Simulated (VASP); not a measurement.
# InO2 (P3m1) in VASP: single point with PBE

Aim: the single point of InO2 with PBE.

Program: VASP 6.6.1. These are calculated values, not measurements. Logs are shortened: lines on timing, memory, paths and dates and some standing lists are left out, and cuts for length are marked.

## 1. The cell of the first run

Symmetry: P3m1, No. 156, trigonal system. The conventional cell has a = 3.331 Å, b = 3.331 Å, c = 4.398 Å, α = 90.00°, β = 90.00°, γ = 120.00°. Within 2.7 Å of In (site symmetry 3m) lie 5 O at 2.03 to 2.23 Å. O (site symmetry 3m) has 2 In at 2.16 to 2.23 Å and 3 O at 2.46 Å within 2.9 Å. O (site symmetry 3m) has 3 In at 2.03 Å and 3 O at 2.46 Å within 2.7 Å.

## 2. Single point, PBE

INCAR

```
PREC     = Accurate       # precision mode
ENCUT    = 520            # plane-wave cutoff, eV
EDIFF    = 1E-6           # SCF threshold, eV
ISMEAR   = 0              # smearing method
SIGMA    = 0.1            # smearing width, eV
LREAL    = F              # projectors in reciprocal space
LASPH    = T              # aspherical terms in the spheres
NELM     = 100            # most SCF steps
ALGO     = Normal         # electronic algorithm
ISIF     = 2              # what is computed and relaxed
LWAVE    = F              # write WAVECAR
LCHARG   = T              # write CHGCAR
GGA      = PE             # functional
LELF     = T              # ELF
LVHAR    = T            
NBANDS   = 20             # bands
```

KPOINTS

```
regular mesh
0
Gamma
  6 6 4
```

POSCAR

```
InO2
1.0
    3.3310037900      0.0000000000      0.0000000000
   -1.6655018900      2.8847339000      0.0000000000
    0.0000000000      0.0000000000      4.3977168400
In O
1 2
Direct
    0.0000000000      0.0000000000      0.1322835400
    0.0000000000      0.0000000000      0.6404785100
    0.6666666700      0.3333333300      0.9879612000
```

Potentials or basis: VASP PAW PBE potentials, release 64 (In_d, O).

Started as:

```sh
$ cat potpaw_PBE.64/In_d/POTCAR potpaw_PBE.64/O/POTCAR > POTCAR
$ mpirun -np 1 vasp_std > vasp.out
```

OUTCAR:

```text
PREC = Accurate
   ENCUT = 520
   EDIFF = 1E-6
   ISMEAR = 0
   LREAL = F
   LASPH = T
   NELM = 100
   ISIF = 2
   GGA = PE

 ion  position               nearest neighbor table
   1  0.000  0.000  0.132-   3 2.03   3 2.03   3 2.03   2 2.16   2 2.23
   2  0.000  0.000  0.640-   1 2.16   1 2.23
   3  0.667  0.333  0.988-   1 2.03   1 2.03   1 2.03

  LATTYP: Found a hexagonal cell.
 ALAT       =     3.3310037900
 C/A-ratio  =     1.3202377173

  Lattice vectors:

 A1 = (   3.3310037900,   0.0000000000,   0.0000000000)
 A2 = (  -1.6655018900,   2.8847339000,   0.0000000000)
 A3 = (   0.0000000000,   0.0000000000,   4.3977168400)

Analysis of symmetry for initial positions (statically):
=====================================================================
 Subroutine PRICEL returns:
 Original cell was already a primitive cell.

 Routine SETGRP: Setting up the symmetry group for a
 hexagonal supercell.

 Subroutine GETGRP returns: Found  6 space group operations
 (whereof  6 operations were pure point group operations)
 out of a pool of 24 trial point group operations.

The static configuration has the point symmetry C_3v.

Analysis of symmetry for dynamics (positions and initial velocities):
=====================================================================
 Subroutine PRICEL returns:
 Original cell was already a primitive cell.

 Routine SETGRP: Setting up the symmetry group for a
 hexagonal supercell.

 Subroutine GETGRP returns: Found  6 space group operations
 (whereof  6 operations were pure point group operations)
 out of a pool of 24 trial point group operations.

The dynamic configuration has the point symmetry C_3v.

 Subroutine INISYM returns: Found  6 space group operations
 (whereof  6 operations are pure point group operations),
 and found     1 'primitive' translations

----------------------------------------------------------------------------------------

                                     Primitive cell

  volume of cell :      42.2579

  direct lattice vectors                    reciprocal lattice vectors
     3.331003790  0.000000000  0.000000000     0.300209806  0.173326212  0.000000000
    -1.665501890  2.884733900  0.000000000     0.000000000  0.346652424  0.000000000
     0.000000000  0.000000000  4.397716840     0.000000000  0.000000000  0.227390720

  length of vectors
[... 80 lines left out ...]
   LASPH  =      T    aspherical Exc in radial PAW
   ENCUT  =  520.0 eV  38.22 Ry    6.18 a.u.   6.19  6.19  8.18*2*pi/ulx,y,z
   NELM   =    100;   NELMIN=  2; NELMDL= -5     # of ELM steps
   EDIFF  = 0.1E-05   stopping-criterion for ELM
   LREAL  =      F    real-space projection
   EDIFFG = 0.1E-04   stopping-criterion for IOM
   NSW    =      0    number of steps for IOM
   IBRION =     -1    ionic relax: 0-MD 1-quasi-New 2-CG
   NFREE  =      0    steps in history (QN), initial steepest desc. (CG)
   ISIF   =      2    stress and relaxation
   ISYM   =      2    0-nonsym 1-usesym 2-fastsym
   POTIM  = 0.5000    time-step for ionic-motion
   TEBEG  =    0.0;   TEEND  =   0.0 temperature during run
   PSTRESS=    0.0 pullay stress
   NELECT =      25.0000    total number of electrons
   NUPDOWN=      -1.0000    fix difference up-down
   EMIN   =  10.00;   EMAX   =-10.00  energy-range for DOS
   EFERMI =   0.00;   METHOD = LEGACY
   ISMEAR =     0;   SIGMA  =   0.10  broadening in eV -4-tet -1-fermi 0-gaus
   EFERMI_NEDOS =   21; number of points for ismear=-14 and -15
   IALGO  =     38    algorithm
   IMIX   =      4    mixing-type and parameters
     AMIX     =   0.40;   BMIX     =  1.00
     AMIX_MAG =   1.60;   BMIX_MAG =  1.00
  volume/ion in A,a.u.               =      14.09        95.06
  Fermi-wavevector in a.u.,A,eV,Ry     =   1.374312  2.597074 25.697792  1.888734
  Thomas-Fermi vector in A             =   2.499750
   LORBIT       =      0    0 simple, 1 ext, 2 COOP (PROOUT), +10 PAW based schemes
   GGA     = PE    functional components
   LHFCALC =     F    Hartree Fock is set to
   AEXX    =    0.0000 exact exchange contribution
   IVDW    =     0    specifies the selected vdW correction
   LEPSILON=     F    determine dielectric tensor
   LRPA    =     F    only Hartree local field effects (RPA)
 non-spin polarized calculation
 Gauss-broadening in eV      SIGMA  =   0.10
  energy-cutoff  :      520.00
  volume of cell :       42.26
 maximum number of plane-waves:      1169
 NGX is ok and might be reduce to    28
   NGX = 13   NGY = 13   NGZ = 17

 number of electron      24.9999997 magnetization

 Free energy of the ion-electron system (eV)
  ---------------------------------------------------
  ext. energy  EPLUGINS =         0.00000000
  ---------------------------------------------------
  free energy    TOTEN  =       -13.15267721 eV

  energy without entropy =      -13.11047604  energy(sigma->0) =      -13.13157662

 E-fermi :   3.5789     XC(G=0): -10.2218

 val. band max:        3.5670035189   @ k =   0.0000   0.1667   0.2500
 cond. band min:       3.5940201913   @ k =   0.1667   0.0000   0.5000
 fundamental gap:      0.0270166724
 Fermi energy:         3.5788838386

 k-point     1 :       0.0000    0.0000    0.0000
  band No.  band energies     occupation
      1     -15.0129      2.00000
      2     -12.7905      2.00000
      3      -9.6790      2.00000
      4      -9.6790      2.00000
      5      -8.9680      2.00000
      6      -8.9680      2.00000
[... 541 lines left out ...]
     19      19.0030      0.00000
     20      22.0248      0.00000

------------------------ aborting loop because EDIFF is reached ----------------------------------------

  FORCE on cell =-STRESS in cart. coord.  units (eV):
  Direction    XX          YY          ZZ          XY          YZ          ZX
  --------------------------------------------------------------------------------------
  -------------------------------------------------------------------------------------
  Total        6.7995534      6.7995534     -1.0432352      0.0000000      0.0000000      0.0000000
  in kB      257.7999476    257.7999472    -39.5534759      0.0000004      0.0000000      0.0000000
  external PRESSURE =     158.6821397 kB  Pullay stress =       0.0000000 kB

 VOLUME and BASIS-vectors are now :
 -----------------------------------------------------------------------------
  energy-cutoff  :      520.00
  volume of cell :       42.26
      direct lattice vectors                 reciprocal lattice vectors
     3.331003790  0.000000000  0.000000000     0.300209806  0.173326212  0.000000000
    -1.665501890  2.884733900  0.000000000     0.000000000  0.346652424  0.000000000
     0.000000000  0.000000000  4.397716840     0.000000000  0.000000000  0.227390720

 POSITION                                       TOTAL-FORCE (eV/Angst)
 -----------------------------------------------------------------------------------
      0.00000      0.00000      0.58175         0.000000      0.000000      1.829253
      0.00000      0.00000      2.81664         0.000000     -0.000000     -2.828393
      1.66550      0.96158      4.34477        -0.000000     -0.000000      0.999140
 -----------------------------------------------------------------------------------
    total drift:                               -0.000018      0.000010      0.000404

  FREE ENERGIE OF THE ION-ELECTRON SYSTEM (eV)
  ---------------------------------------------------
  free  energy   TOTEN  =       -13.1526772079 eV

  energy  without entropy=      -13.1104760377  energy(sigma->0) =      -13.13157662
```

OSZICAR:

```text
N       E                     dE             d eps       ncg     rms          rms(c)
DAV:   1     0.236404305105E+03    0.23640E+03   -0.11767E+04   964   0.157E+03
DAV:   2     0.872893790825E+01   -0.22768E+03   -0.21630E+03  1036   0.417E+02
DAV:   3    -0.148877065399E+02   -0.23617E+02   -0.23255E+02  1128   0.129E+02
DAV:   4    -0.155803161926E+02   -0.69261E+00   -0.68885E+00  1052   0.229E+01
DAV:   5    -0.155996273172E+02   -0.19311E-01   -0.19308E-01  1336   0.393E+00    0.117E+01
DAV:   6    -0.133286339160E+02    0.22710E+01   -0.11509E+01  1484   0.457E+01    0.746E+00
DAV:   7    -0.133372775222E+02   -0.86436E-02   -0.50226E+00  1208   0.123E+01    0.411E+00
DAV:   8    -0.131616670800E+02    0.17561E+00   -0.97316E-01  1316   0.606E+00    0.172E+00
DAV:   9    -0.131539750055E+02    0.76921E-02   -0.55190E-02  1032   0.196E+00    0.541E-01
DAV:  10    -0.131529989628E+02    0.97604E-03   -0.31592E-02  1352   0.109E+00    0.246E-01
DAV:  11    -0.131526574272E+02    0.34154E-03   -0.78865E-03  1236   0.513E-01    0.105E-01
DAV:  12    -0.131526431652E+02    0.14262E-04   -0.57220E-04  1068   0.153E-01    0.462E-02
DAV:  13    -0.131526754567E+02   -0.32292E-04   -0.57205E-05  1008   0.523E-02    0.146E-02
DAV:  14    -0.131526772572E+02   -0.18005E-05   -0.67339E-06  1108   0.188E-02    0.504E-03
DAV:  15    -0.131526772079E+02    0.49292E-07   -0.75174E-07   768   0.614E-03
   1 F= -.13152677E+02 E0= -.13131577E+02  d E =-.422012E-01
```

stdout:

```text
POSCAR found type information on POSCAR InO
 POSCAR found :  2 types and       3 ions
 scaLAPACK will be used
 LDA part: xc-table for (Slater+PW92), standard interpolation
 POSCAR, INCAR and KPOINTS ok, starting setup
 FFT: planning ... GRIDC
 FFT: planning ... GRID_SOFT
 FFT: planning ... GRID
 WAVECAR not read
 entering main loop
```

It took 15 s on 1 thread of Intel Xeon 6975P-C, shared host; peak memory 0.18 GiB.

Results:

```yaml
Free_energy: -13.1527 eV
Pressure: 15.9 GPa
Largest_force: 2.828 eV/Å
```

Forces on the atoms (eV/Å):
```
In   0.000  0.000  1.829
O    0.000  0.000 -2.828
O    0.000  0.000  0.999
```

Levels at points of the mesh, in eV from the Fermi level:
```
           k point  band 9  band 10  band 11  band 12  band 13  band 14  band 15  band 16
(0.00, 0.00, 0.00)   -1.81    -1.81    -1.21     0.06     0.06     1.05     8.93    12.26
(0.50, 0.00, 0.00)   -3.10    -2.83    -1.98    -0.96     0.02     4.99     5.96    10.79
(0.00, 0.00, 0.50)   -1.77    -1.67    -1.67     0.06     0.06     3.63     7.17    11.88
(0.50, 0.00, 0.50)   -2.96    -2.88    -0.85    -0.16     0.02     5.22     6.00    11.47
```

Caveat: the k points lie up to 0.36 Å⁻¹ apart; spin-orbit coupling is left out, which moves the levels of the heavy elements; an odd number of electrons without spin polarisation forces a metal; a magnetic or distorted state may lie lower.
